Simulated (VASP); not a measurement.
# PbS (Fm-3m) in VASP: single point with r2SCAN

Aim: the single point of PbS with r2SCAN.

All numbers are computed with VASP 6.6.1; they aren't measurements. Logs are shortened: lines on timing, memory, paths and dates and some standing lists are left out, and cuts for length are marked.

## 1. The cell of the first run

It takes space group Fm-3m (No. 225, cubic). The conventional cell has a = 5.975 Å, b = 5.975 Å, c = 5.975 Å, α = 90.00°, β = 90.00°, γ = 90.00°. Within 3.9 Å of Pb (site symmetry m-3m) lie 6 S at 2.99 Å. Within 3.9 Å of S (site symmetry m-3m) lie 6 Pb at 2.99 Å.

## 2. Single point, r2SCAN, non-collinear spin, zero start, spin-orbit coupling

POSCAR

```
PbS
1.0
    0.0000000000      2.9873891311      2.9873891311
    2.9873891311      0.0000000000      2.9873891311
    2.9873891311      2.9873891311      0.0000000000
Pb S
1 1
Direct
    0.0000000000      0.0000000000      0.0000000000
    0.5000000000      0.5000000000      0.5000000000
```

INCAR.step1

```
ALGO = Normal
EDIFF = 1E-4
ENCUT = 520
GGA = PE
GGA_COMPAT = F
ISMEAR = 0
LASPH = T
LCHARG = F
LREAL = F
LSORBIT = T
LWAVE = T
MAGMOM = 0 0 0 0 0 0
NBANDS = 32
NELM = 150
PREC = Accurate
SIGMA = 0.01
```

INCAR.step2

```
ALGO = Normal
EDIFF = 1E-7
ENCUT = 520
GGA_COMPAT = F
ISIF = 2
ISMEAR = 0
ISTART = 1
LASPH = T
LCHARG = T
LMIXTAU = T
LORBIT = 11
LORBMOM = T
LREAL = F
LSORBIT = T
LVHAR = T
LWAVE = F
MAGMOM = 0 0 0 0 0 0
METAGGA = R2SCAN
NBANDS = 32
NELM = 150
PREC = Accurate
SIGMA = 0.01
```

KPOINTS

```
k-points
0
Gamma
  8 8 8
```

Potentials or basis: VASP PAW PBE potentials, release 64 (Pb_d, S).

Command:

```
cat potpaw_PBE.64/Pb_d/POTCAR potpaw_PBE.64/S/POTCAR > POTCAR
cp INCAR.step1 INCAR
mpirun -np 1 vasp_ncl > vasp.out
cp INCAR.step2 INCAR
mpirun -np 1 vasp_ncl > vasp.out
```

OUTCAR:

```text
EDIFF = 1E-7
   ENCUT = 520
   ISIF = 2
   ISMEAR = 0
   ISTART = 1
   LASPH = T
   LORBIT = 11
   LREAL = F
   LSORBIT = T
   METAGGA = R2SCAN
   NELM = 150
   PREC = Accurate

 ion  position               nearest neighbor table
   1  0.000  0.000  0.000-   2 2.99   2 2.99   2 2.99   2 2.99   2 2.99   2 2.99
   2  0.500  0.500  0.500-   1 2.99   1 2.99   1 2.99   1 2.99   1 2.99   1 2.99

  LATTYP: Found a face centered cubic cell.
 ALAT       =     5.9747782622

  Lattice vectors:

 A1 = (   0.0000000000,   2.9873891311,   2.9873891311)
 A2 = (   2.9873891311,   0.0000000000,   2.9873891311)
 A3 = (   2.9873891311,   2.9873891311,   0.0000000000)

Analysis of symmetry for initial positions (statically):
=====================================================================
 Subroutine PRICEL returns:
 Original cell was already a primitive cell.

 Routine SETGRP: Setting up the symmetry group for a
 face centered cubic supercell.

 Subroutine GETGRP returns: Found 48 space group operations
 (whereof 48 operations were pure point group operations)
 out of a pool of 48 trial point group operations.

The static configuration has the point symmetry O_h .

Analysis of symmetry for dynamics (positions and initial velocities):
=====================================================================
 Subroutine PRICEL returns:
 Original cell was already a primitive cell.

 Routine SETGRP: Setting up the symmetry group for a
 face centered cubic supercell.

 Subroutine GETGRP returns: Found 48 space group operations
 (whereof 48 operations were pure point group operations)
 out of a pool of 48 trial point group operations.

The dynamic configuration has the point symmetry O_h .

Analysis of structural, dynamic, and magnetic symmetry:
=====================================================================
 Subroutine PRICEL returns:
 Original cell was already a primitive cell.

 Routine SETGRP: Setting up the symmetry group for a
 face centered cubic supercell.

 Subroutine GETGRP returns: Found 48 space group operations
 (whereof 48 operations were pure point group operations)
 out of a pool of 48 trial point group operations.

The overall configuration has the point symmetry O_h .

 Subroutine INISYM returns: Found 48 space group operations
 (whereof 48 operations are pure point group operations),
 and found     1 'primitive' translations

----------------------------------------------------------------------------------------

                                     Primitive cell

  volume of cell :      53.3219

  direct lattice vectors                    reciprocal lattice vectors
     0.000000000  2.987389131  2.987389131    -0.167370228  0.167370228  0.167370228
     2.987389131  0.000000000  2.987389131     0.167370228 -0.167370228  0.167370228
     2.987389131  2.987389131  0.000000000     0.167370228  0.167370228 -0.167370228

  length of vectors
     4.224806225  4.224806225  4.224806225     0.289893739  0.289893739  0.289893739

  position of ions in fractional coordinates (direct lattice)
     0.000000000  0.000000000  0.000000000
     0.500000000  0.500000000  0.500000000

  ion indices of the primitive-cell ions
   primitive index   ion index
                 1           1
                 2           2

----------------------------------------------------------------------------------------

 KPOINTS: k-points

Automatic generation of k-mesh.
 Grid dimensions read from file:
 generate k-points for:    8    8    8

 Generating k-lattice:

  Cartesian coordinates                     Fractional coordinates (reciprocal lattice)
    -0.020921279  0.020921279  0.020921279     0.125000000  0.000000000  0.000000000
     0.020921279 -0.020921279  0.020921279     0.000000000  0.125000000  0.000000000
     0.020921279  0.020921279 -0.020921279     0.000000000  0.000000000  0.125000000

  Length of vectors
     0.036236717  0.036236717  0.036236717

  Shift w.r.t. Gamma in fractional coordinates (k-lattice)
     0.000000000  0.000000000  0.000000000

 Subroutine IBZKPT returns following result:
 ===========================================

 Found     29 irreducible k-points:

 Following reciprocal coordinates:
            Coordinates               Weight
  0.000000  0.000000  0.000000      1.000000
  0.125000  0.000000  0.000000      8.000000
  0.250000  0.000000  0.000000      8.000000
  0.375000  0.000000  0.000000      8.000000
  0.500000  0.000000  0.000000      4.000000
  0.125000  0.125000  0.000000      6.000000
[... 16 lines left out ...]
  0.500000  0.250000  0.125000     48.000000
 -0.375000  0.250000  0.125000     24.000000
 [... further k-points ...]
[... 27 lines left out ...]
   TEBEG  =    0.0;   TEEND  =   0.0 temperature during run
   PSTRESS=    0.0 pullay stress
   NELECT =      20.0000    total number of electrons
   NUPDOWN=      -1.0000    fix difference up-down
   EMIN   =  10.00;   EMAX   =-10.00  energy-range for DOS
   EFERMI =   0.00;   METHOD = LEGACY
   ISMEAR =     0;   SIGMA  =   0.01  broadening in eV -4-tet -1-fermi 0-gaus
   EFERMI_NEDOS =   21; number of points for ismear=-14 and -15
   IALGO  =     38    algorithm
   IMIX   =      4    mixing-type and parameters
     AMIX     =   0.40;   BMIX     =  1.00
     AMIX_MAG =   1.60;   BMIX_MAG =  1.00
  volume/ion in A,a.u.               =      26.66       179.92
  Fermi-wavevector in a.u.,A,eV,Ry     =   1.180637  2.231080 18.965210  1.393904
  Thomas-Fermi vector in A             =   2.316926
   LORBIT       =     11    0 simple, 1 ext, 2 COOP (PROOUT), +10 PAW based schemes
   METAGGA = R2SCAN    functional components
   LHFCALC =     F    Hartree Fock is set to
   AEXX    =    0.0000 exact exchange contribution
   IVDW    =     0    specifies the selected vdW correction
   LEPSILON=     F    determine dielectric tensor
   LRPA    =     F    only Hartree local field effects (RPA)
 Gauss-broadening in eV      SIGMA  =   0.01
  energy-cutoff  :      520.00
  volume of cell :       53.32
 maximum number of plane-waves:      2918
   NGX = 15   NGY = 15   NGZ = 15

 number of electron      20.0000001 magnetization      -0.0000000     -0.0000000     -0.0000000

 number of electron      20.0000001 magnetization       0.0000000     -0.0000000     -0.0000000

 number of electron      20.0000001 magnetization      -0.0000000      0.0000000      0.0000000

 Free energy of the ion-electron system (eV)
  ---------------------------------------------------
  ext. energy  EPLUGINS =         0.00000000
  ---------------------------------------------------
  free energy    TOTEN  =       -65.96746121 eV

  energy without entropy =      -65.96746121  energy(sigma->0) =      -65.96746121

 E-fermi :   5.4244     XC(G=0): -10.1466

 val. band max:        5.3706860420   @ k =   0.5000   0.0000   0.0000
 cond. band min:       5.6988299563   @ k =   0.5000   0.0000   0.0000
 fundamental gap:      0.3281439142
 Fermi energy:         5.4243964839

 k-point     1 :       0.0000    0.0000    0.0000
  band No.  band energies     occupation
      1     -13.4875      1.00000
      2     -13.4875      1.00000
      3     -13.4875      1.00000
      4     -13.4875      1.00000
      5     -10.9278      1.00000
      6     -10.9278      1.00000
[... 829 lines left out ...]
     31      16.8348      0.00000
     32      16.8348      0.00000

 [... further k-points ...]

------------------------ aborting loop because EDIFF is reached ----------------------------------------

  FORCE on cell =-STRESS in cart. coord.  units (eV):
  Direction    XX          YY          ZZ          XY          YZ          ZX
  --------------------------------------------------------------------------------------
  -------------------------------------------------------------------------------------
  Total       -0.0830827     -0.0830827     -0.0830827     -0.0000000     -0.0000000      0.0000000
  in kB       -2.4964080     -2.4964080     -2.4964080     -0.0000000     -0.0000000      0.0000000
  external PRESSURE =      -2.4964080 kB  Pullay stress =       0.0000000 kB

 VOLUME and BASIS-vectors are now :
 -----------------------------------------------------------------------------
  energy-cutoff  :      520.00
  volume of cell :       53.32
      direct lattice vectors                 reciprocal lattice vectors
     0.000000000  2.987389131  2.987389131    -0.167370228  0.167370228  0.167370228
     2.987389131  0.000000000  2.987389131     0.167370228 -0.167370228  0.167370228
     2.987389131  2.987389131  0.000000000     0.167370228  0.167370228 -0.167370228

 POSITION                                       TOTAL-FORCE (eV/Angst)
 -----------------------------------------------------------------------------------
      0.00000      0.00000      0.00000         0.000000     -0.000000      0.000000
      2.98739      2.98739      2.98739        -0.000000      0.000000     -0.000000
 -----------------------------------------------------------------------------------
    total drift:                                0.000000     -0.000000     -0.000000

  FREE ENERGIE OF THE ION-ELECTRON SYSTEM (eV)
  ---------------------------------------------------
  free  energy   TOTEN  =       -65.9674612109 eV

  energy  without entropy=      -65.9674612109  energy(sigma->0) =      -65.96746121

 orbital moment (x)

 # of ion     p       d       tot
 ----------------------------------------
  1        -0.000   0.000  -0.000
  2         0.000   0.000   0.000
 ----------------------------------------
            0.000   0.000   0.000

 orbital moment (y)

 # of ion     p       d       tot
 ----------------------------------------
  1        -0.000   0.000   0.000
  2         0.000   0.000   0.000
 ----------------------------------------
           -0.000   0.000   0.000

 orbital moment (z)

 # of ion     p       d       tot
 ----------------------------------------
  1         0.000   0.000   0.000
  2         0.000   0.000   0.000
 ----------------------------------------
            0.000   0.000   0.000

 Spin-Orbit-Coupling matrix elements

 Ion:    1  E_soc:     -0.7374227
 l=   1
     0.0000000    -0.0583790    -0.0583790
    -0.0583790     0.0000000    -0.0583790
    -0.0583790    -0.0583790     0.0000000
 l=   2
     0.0000000    -0.0130110     0.0000000    -0.0130110    -0.0515138
    -0.0130110     0.0000000    -0.0386354    -0.0130110    -0.0128785
     0.0000000    -0.0386354     0.0000000    -0.0386354     0.0000000
    -0.0130110    -0.0130110    -0.0386354     0.0000000    -0.0128785
    -0.0515138    -0.0128785     0.0000000    -0.0128785     0.0000000
 l=   3
     0.0000000     0.0000000     0.0000000     0.0000000     0.0000000     0.0000000     0.0000000
     0.0000000     0.0000000     0.0000000     0.0000000     0.0000000     0.0000000     0.0000000
     0.0000000     0.0000000     0.0000000     0.0000000     0.0000000     0.0000000     0.0000000
     0.0000000     0.0000000     0.0000000     0.0000000     0.0000000     0.0000000     0.0000000
     0.0000000     0.0000000     0.0000000     0.0000000     0.0000000     0.0000000     0.0000000
     0.0000000     0.0000000     0.0000000     0.0000000     0.0000000     0.0000000     0.0000000
     0.0000000     0.0000000     0.0000000     0.0000000     0.0000000     0.0000000     0.0000000

 Ion:    2  E_soc:     -0.0037262
 l=   1
     0.0000000    -0.0006210    -0.0006210
    -0.0006210     0.0000000    -0.0006210
    -0.0006210    -0.0006210     0.0000000
 l=   2
     0.0000000     0.0000000     0.0000000     0.0000000     0.0000000
     0.0000000     0.0000000     0.0000000     0.0000000     0.0000000
     0.0000000     0.0000000     0.0000000     0.0000000     0.0000000
     0.0000000     0.0000000     0.0000000     0.0000000     0.0000000
     0.0000000     0.0000000     0.0000000     0.0000000     0.0000000
 l=   3
     0.0000000     0.0000000     0.0000000     0.0000000     0.0000000     0.0000000     0.0000000
     0.0000000     0.0000000     0.0000000     0.0000000     0.0000000     0.0000000     0.0000000
     0.0000000     0.0000000     0.0000000     0.0000000     0.0000000     0.0000000     0.0000000
     0.0000000     0.0000000     0.0000000     0.0000000     0.0000000     0.0000000     0.0000000
     0.0000000     0.0000000     0.0000000     0.0000000     0.0000000     0.0000000     0.0000000
     0.0000000     0.0000000     0.0000000     0.0000000     0.0000000     0.0000000     0.0000000
     0.0000000     0.0000000     0.0000000     0.0000000     0.0000000     0.0000000     0.0000000

 total charge

# of ion       s       p       d       tot
------------------------------------------
    1        1.481   0.494   9.840  11.815
    2        1.339   2.355   0.000   3.693
--------------------------------------------------
tot          2.819   2.849   9.840  15.508

 magnetization (x)

# of ion       s       p       d       tot
------------------------------------------
    1        0.000   0.000   0.000   0.000
    2       -0.000  -0.000   0.000  -0.000
--------------------------------------------------
tot          0.000  -0.000   0.000  -0.000

 magnetization (y)

# of ion       s       p       d       tot
------------------------------------------
    1        0.000   0.000   0.000   0.000
    2       -0.000  -0.000   0.000  -0.000
--------------------------------------------------
tot         -0.000  -0.000   0.000  -0.000

 magnetization (z)

# of ion       s       p       d       tot
------------------------------------------
    1        0.000   0.000   0.000   0.000
    2        0.000  -0.000   0.000  -0.000
--------------------------------------------------
tot          0.000  -0.000   0.000  -0.000
```

It took 7 min on 1 thread of Intel Xeon Platinum 8375C at 2.90GHz (Ice Lake), shared host; peak memory 0.4 GiB.

Results:

- Free energy: -65.9675 eV
- Pressure: -0.2 GPa
- Net moment: 0.00 μB per cell
- Valence electrons inside the program's atomic spheres: Pb 11.81; S 3.69

Moments on the atoms (μB; x, y, z):
```
Pb  0.00 0.00 0.00
S   0.00 0.00 0.00
```

Caveat: the PAW data sets were made with another functional, which shifts forces and pressure a little.
